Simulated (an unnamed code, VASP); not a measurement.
Ir3Ru2 in VASP and in the unnamed code

```
Ru Ir
1.0
     2.73932    0.00000    0.00000
    -1.36966    2.37232    0.00000
     0.00000    0.00000   21.89899
Ru Ir
4 6
Direct
  0.33333 0.66667 0.15144
  0.33333 0.66667 0.75296
  0.66667 0.33333 0.24704
  0.66667 0.33333 0.84856
  0.33333 0.66667 0.94805
  0.33333 0.66667 0.34619
  0.33333 0.66667 0.55101
  0.66667 0.33333 0.05195
  0.66667 0.33333 0.44899
  0.66667 0.33333 0.65381
```

Alike in both runs: task single point; functional PBE; k mesh 12 × 12 × 1; occupations gaussian, width 0.2 eV; no spin polarisation.

|  | VASP | unnamed code |
| --- | --- | --- |
| version | VASP 6.6.1 | unnamed code |
| potentials or method | VASP PAW PBE potentials, release 64 (Ru_pv, Ir) | scalar-relativistic, plane waves, PAW |
| plane-wave cutoff (eV) | 500 | 420 |
| valence electrons in the cell | 110 | 166 |

The unnamed code gave:

- gap on the k mesh at the Fermi level (eV): none
- pressure (GPa): 0.2
- traceless stress, the component that is largest in VASP (GPa): -0.28
- rms of the force components (eV/Å): 0.014

Q: Which values does VASP return?

A: gap on the k mesh at the Fermi level (eV): none; pressure (GPa): 0.4; traceless stress, the component that is largest in VASP (GPa): -0.27; rms of the force components (eV/Å): 0.020.

Atom by atom the forces differ by 0.006 eV/Å (rms over components). A gap of «none» marks a metal or a gap that the smearing closes. The functional is the same, so the differences come from potentials, cutoffs and numerics. VASP's potentials hold 110 valence electrons a cell and the unnamed code's 166, so a difference there can come from the potentials and not from the codes.

Spin-orbit coupling is off throughout.

Cost of the runs:

|  | VASP | unnamed code |
| --- | --- | --- |
| wall time | not given | 3 s |
| run on | 4 cores (one MPI rank each) | 4 threads |
| processor | Intel Xeon Platinum 8488C (Sapphire Rapids) | Arm Neoverse V2 |
| launch command | `mpirun -np 4 vasp_std > vasp.out` | `dft run input.yaml --threads 4 --pin off --max-ram 8192MiB --backend cpu --events-out ev --progress --plain --runs-dir out` |

Each time is that of a single run on a shared host, so it is rough. A run may also have computed things that aren't shown. The unnamed code was a development build.
